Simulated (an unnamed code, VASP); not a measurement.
**One calculation of BeGa, two programs**

Contents of INCAR:

```
ALGO     = Normal         # electronic algorithm
EDIFF    = 1E-6           # SCF threshold, eV
ENCUT    = 600            # plane-wave cutoff, eV
GGA      = PE             # functional
GGA_COMPAT= F            
ISIF     = 2              # what is computed and relaxed
ISMEAR   = -1             # smearing method
LASPH    = T              # aspherical terms in the spheres
LCHARG   = T              # write CHGCAR
LELF     = T              # ELF
LREAL    = F              # projectors in reciprocal space
LVHAR    = T            
LWAVE    = F              # write WAVECAR
NBANDS   = 14             # bands
NELM     = 120            # most SCF steps
PREC     = Accurate       # precision mode
SIGMA    = 0.1            # smearing width, eV
```

KPOINTS

```
k-points
0
Gamma
  6 6 6
```

Contents of POSCAR:

```
BeGa
1.0
    2.8585190000      0.0000000000      0.0000000000
    0.0000000000      2.8585190000      0.0000000000
    0.0000000000      0.0000000000      2.8585190000
Be Ga
1 1
Direct
    0.0000000000      0.0000000000      0.0000000000
    0.5000000000      0.5000000000      0.5000000000
```

Input for the unnamed code:

```yaml
crystal:
  lattice:
    - [2.858519, 0.0, 0.0]
    - [0.0, 2.858519, 0.0]
    - [0.0, 0.0, 2.858519]
  atoms:
    - { symbol: Be, position: [0.0, 0.0, 0.0] }
    - { symbol: Ga, position: [0.5, 0.5, 0.5] }
  symmetry: { tolerance: 0.0003 }
kpoints:
  mp_grid: { grid: [6, 6, 6], shift: [0, 0, 0] }
magnetization:
  spin_polarized: false
scf:
  occupations: { method: fermi_dirac }
hamiltonian:
  pseudopotentials: { kind: paw }
  xc: pbe
basis:
  ecutwfc: 420
output:
  forces: true
  stress: true
  eigenvalues: true
  write_density: true
  write_potential: true
  elf: true
  volumetric_format: npy
```

Alike in both runs: task single point; functional PBE; k mesh 6 × 6 × 6; no spin polarisation.

```csv
,VASP,unnamed code
version,VASP 6.6.1,unnamed code
potentials or method,"VASP PAW PBE potentials, release 64 (Be, Ga_d), cutoff 600 eV",PAW plane waves
occupations,"fermi-dirac, width 0.1 eV",fermi-dirac
valence electrons in the cell,15,15
```

```tsv
	VASP	unnamed code	unnamed code less VASP
gap on the k mesh at the Fermi level (eV)	none	none	-
pressure (GPa)	11.8	11.6	-0.12
```

A gap of «none» marks a metal or a gap that the smearing closes.

The k mesh is coarse, so the values compare programs but aren't converged.
